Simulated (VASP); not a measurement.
Input of a VASP 6.6.1 run:

Contents of INCAR:

```
  PREC = Accurate
  ENCUT = 520
  EDIFF = 1E-8
  ISMEAR = -1
  SIGMA = 0.05
  LREAL = F
  LASPH = T
  NELM = 120
  ALGO = Normal
  ISIF = 2
  LWAVE = F
  LCHARG = F
  GGA = PE
  LEFG = T
  NBANDS = 7
  GGA_COMPAT = F
```

KPOINTS

```
Automatic mesh
0
Gamma
  20 20 20
```

POSCAR

```
Be
1.0
   -1.2331718063      1.2331718063      1.2331718063
    1.2331718063     -1.2331718063      1.2331718063
    1.2331718063      1.2331718063     -1.2331718063
Be
1
Direct
    0.0000000000      0.0000000000      0.0000000000
```

Potentials or basis: VASP PAW PBE potentials, release 64 (Be).

Command:

```sh
$ cat potpaw_PBE.64/Be/POTCAR > POTCAR
$ mpirun -np 1 vasp_std > vasp.out
```

Estimate the band gap on the k mesh.

zero (bands 1 and 2 overlap by 5.47 eV).

What does it give for the pressure?

5.6 GPa.

Caveat: the cell stands under pressure.

The VASP run behind this needed 7.8 s (wall time) on one MPI rank of Intel Xeon Platinum 8259CL (Skylake/Cascade Lake). The host was shared with other jobs, which can slow a run.
